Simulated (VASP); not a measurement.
# BP (F-43m) in VASP: single point with PBE

Aim: the single point of BP with PBE.

Program: VASP 6.6.1. These are calculated values, not measurements. Logs are shortened: lines on timing, memory, paths and dates and some standing lists are left out, and cuts for length are marked.

### Step 1. The cell of the first run

The structure is cubic, space group F-43m (No. 216). The conventional cell has a = 4.538 Å, b = 4.538 Å, c = 4.538 Å, α = 90.00°, β = 90.00°, γ = 90.00°. Within 2.6 Å of B (site symmetry -43m) lie 4 P at 1.97 Å. P (site symmetry -43m) has 4 B at 1.97 Å within 2.6 Å.

### Step 2. Single point, PBE

INCAR

```
SYSTEM = BP
PREC = Accurate
ENCUT = 500
EDIFF = 1E-6
ISMEAR = 0
SIGMA = 0.01
LREAL = .False.
LASPH = .True.
NELM = 120
ALGO = Normal
ISIF = 2
LWAVE = .False.
LCHARG = .True.
GGA = PE
LELF = .True.
LVHAR = .True.
NBANDS = 11
GGA_COMPAT = .False.
```

KPOINTS

```
Automatic mesh
0
Gamma
  4 4 4
  0 0 0
```

POSCAR

```
BP
1.0
    0.0000000000      2.2690000000      2.2690000000
    2.2690000000      0.0000000000      2.2690000000
    2.2690000000      2.2690000000      0.0000000000
B P
1 1
Direct
    0.0000000000      0.0000000000      0.0000000000
    0.2500000000      0.2500000000      0.2500000000
```

Potentials or basis: VASP PAW PBE potentials, release 64 (B, P).

Launch:

```
> cat potpaw_PBE.64/B/POTCAR potpaw_PBE.64/P/POTCAR > POTCAR
> mpirun -np 1 vasp_std > vasp.out
```

OUTCAR:

```text
SYSTEM = BP
   PREC = Accurate
   ENCUT = 500
   EDIFF = 1E-6
   ISMEAR = 0
   LREAL = .False.
   LASPH = .True.
   NELM = 120
   ISIF = 2
   GGA = PE

 ion  position               nearest neighbor table
   1  0.000  0.000  0.000-   2 1.97   2 1.97   2 1.97   2 1.97
   2  0.250  0.250  0.250-   1 1.97   1 1.97   1 1.97   1 1.97

  LATTYP: Found a face centered cubic cell.
 ALAT       =     4.5380000000

  Lattice vectors:

 A1 = (   0.0000000000,   2.2690000000,   2.2690000000)
 A2 = (   2.2690000000,   0.0000000000,   2.2690000000)
 A3 = (   2.2690000000,   2.2690000000,   0.0000000000)

Analysis of symmetry for initial positions (statically):
=====================================================================
 Subroutine PRICEL returns:
 Original cell was already a primitive cell.

 Routine SETGRP: Setting up the symmetry group for a
 face centered cubic supercell.

 Subroutine GETGRP returns: Found 24 space group operations
 (whereof 24 operations were pure point group operations)
 out of a pool of 48 trial point group operations.

The static configuration has the point symmetry T_d .

Analysis of symmetry for dynamics (positions and initial velocities):
=====================================================================
 Subroutine PRICEL returns:
 Original cell was already a primitive cell.

 Routine SETGRP: Setting up the symmetry group for a
 face centered cubic supercell.

 Subroutine GETGRP returns: Found 24 space group operations
 (whereof 24 operations were pure point group operations)
 out of a pool of 48 trial point group operations.

The dynamic configuration has the point symmetry T_d .

 Subroutine INISYM returns: Found 24 space group operations
 (whereof 24 operations are pure point group operations),
 and found     1 'primitive' translations

----------------------------------------------------------------------------------------

                                     Primitive cell

  volume of cell :      23.3633

  direct lattice vectors                    reciprocal lattice vectors
     0.000000000  2.269000000  2.269000000    -0.220361393  0.220361393  0.220361393
     2.269000000  0.000000000  2.269000000     0.220361393 -0.220361393  0.220361393
     2.269000000  2.269000000  0.000000000     0.220361393  0.220361393 -0.220361393

  length of vectors
     3.208850573  3.208850573  3.208850573     0.381677128  0.381677128  0.381677128

  position of ions in fractional coordinates (direct lattice)
     0.000000000  0.000000000  0.000000000
[... 68 lines left out ...]
   ISYM   =      2    0-nonsym 1-usesym 2-fastsym
   POTIM  = 0.5000    time-step for ionic-motion
   TEBEG  =    0.0;   TEEND  =   0.0 temperature during run
   PSTRESS=    0.0 pullay stress
   NELECT =       8.0000    total number of electrons
   NUPDOWN=      -1.0000    fix difference up-down
   EMIN   =  10.00;   EMAX   =-10.00  energy-range for DOS
   EFERMI =   0.00;   METHOD = LEGACY
   ISMEAR =     0;   SIGMA  =   0.01  broadening in eV -4-tet -1-fermi 0-gaus
   EFERMI_NEDOS =   21; number of points for ismear=-14 and -15
   IALGO  =     38    algorithm
   IMIX   =      4    mixing-type and parameters
     AMIX     =   0.40;   BMIX     =  1.00
     AMIX_MAG =   1.60;   BMIX_MAG =  1.00
  volume/ion in A,a.u.               =      11.68        78.83
  Fermi-wavevector in a.u.,A,eV,Ry     =   1.145320  2.164342 17.847562  1.311759
  Thomas-Fermi vector in A             =   2.282009
   LORBIT       =      0    0 simple, 1 ext, 2 COOP (PROOUT), +10 PAW based schemes
   GGA     = PE    functional components
   LHFCALC =     F    Hartree Fock is set to
   AEXX    =    0.0000 exact exchange contribution
   IVDW    =     0    specifies the selected vdW correction
   LEPSILON=     F    determine dielectric tensor
   LRPA    =     F    only Hartree local field effects (RPA)
 non-spin polarized calculation
 Gauss-broadening in eV      SIGMA  =   0.01
  energy-cutoff  :      500.00
  volume of cell :       23.36
 maximum number of plane-waves:       609
   NGX = 11   NGY = 11   NGZ = 11

 number of electron       8.0000000 magnetization

 Free energy of the ion-electron system (eV)
  ---------------------------------------------------
  ext. energy  EPLUGINS =         0.00000000
  ---------------------------------------------------
  free energy    TOTEN  =       -12.75854531 eV

  energy without entropy =      -12.75854531  energy(sigma->0) =      -12.75854531

 E-fermi :   7.5304     XC(G=0): -10.8876

 val. band max:        7.4741345328   @ k =   0.0000   0.0000   0.0000
 cond. band min:       8.7849830340   @ k =   0.5000   0.5000   0.0000
 fundamental gap:      1.3108485013
 Fermi energy:         7.5303907253

 k-point     1 :       0.0000    0.0000    0.0000
  band No.  band energies     occupation
      1      -8.0004      2.00000
      2       7.4741      2.00000
      3       7.4741      2.00000
      4       7.4741      2.00000
      5      10.8566      0.00000
      6      10.8566      0.00000
      7      10.8566      0.00000
      8      14.8497      0.00000
      9      18.9758      0.00000
     10      19.5767      0.00000
     11      19.5767      0.00000
[... 85 lines left out ...]
 k-point     8 :      -0.2500    0.5000    0.2500
  band No.  band energies     occupation
      1      -2.8679      2.00000
      2      -0.5898      2.00000
      3       1.7828      2.00000
      4       1.9900      2.00000
      5      12.8010      0.00000
      6      14.2268      0.00000
      7      14.7120      0.00000
      8      14.9151      0.00000
      9      20.3167      0.00000
     10      23.6983      0.00000
     11      23.8401      0.00000

------------------------ aborting loop because EDIFF is reached ----------------------------------------

  FORCE on cell =-STRESS in cart. coord.  units (eV):
  Direction    XX          YY          ZZ          XY          YZ          ZX
  --------------------------------------------------------------------------------------
  -------------------------------------------------------------------------------------
  Total        0.2933581      0.2933581      0.2933581      0.0000000      0.0000000      0.0000000
  in kB       20.1175525     20.1175525     20.1175525      0.0000000      0.0000000      0.0000000
  external PRESSURE =      20.1175525 kB  Pullay stress =       0.0000000 kB

 VOLUME and BASIS-vectors are now :
 -----------------------------------------------------------------------------
  energy-cutoff  :      500.00
  volume of cell :       23.36
      direct lattice vectors                 reciprocal lattice vectors
     0.000000000  2.269000000  2.269000000    -0.220361393  0.220361393  0.220361393
     2.269000000  0.000000000  2.269000000     0.220361393 -0.220361393  0.220361393
     2.269000000  2.269000000  0.000000000     0.220361393  0.220361393 -0.220361393

 POSITION                                       TOTAL-FORCE (eV/Angst)
 -----------------------------------------------------------------------------------
      0.00000      0.00000      0.00000        -0.000000     -0.000000     -0.000000
      1.13450      1.13450      1.13450         0.000000      0.000000      0.000000
 -----------------------------------------------------------------------------------
    total drift:                                0.000000      0.000000      0.000000

  FREE ENERGIE OF THE ION-ELECTRON SYSTEM (eV)
  ---------------------------------------------------
  free  energy   TOTEN  =       -12.7585453109 eV

  energy  without entropy=      -12.7585453109  energy(sigma->0) =      -12.75854531
```

stdout:

```text
POSCAR found type information on POSCAR B P
 POSCAR found :  2 types and       2 ions
 scaLAPACK will be used
 LDA part: xc-table for (Slater+PW92), standard interpolation
 POSCAR, INCAR and KPOINTS ok, starting setup
 FFT: planning ... GRIDC
 FFT: planning ... GRID_SOFT
 FFT: planning ... GRID
 WAVECAR not read
 entering main loop
```

It took 4.2 s on 1 thread of Intel Xeon 8481C, shared host; peak memory 0.13 GiB.

Results:

| Item | Value |
| --- | --- |
| Free energy | -12.7585 eV |
| Pressure | 2.0 GPa |
| Band gap on the k mesh | 1.31 eV (least direct gap 3.38 eV) |

Caveat: the k points lie up to 0.60 Å⁻¹ apart. Expect the measured gap to be larger: semilocal functionals such as PBE lack the derivative discontinuity.
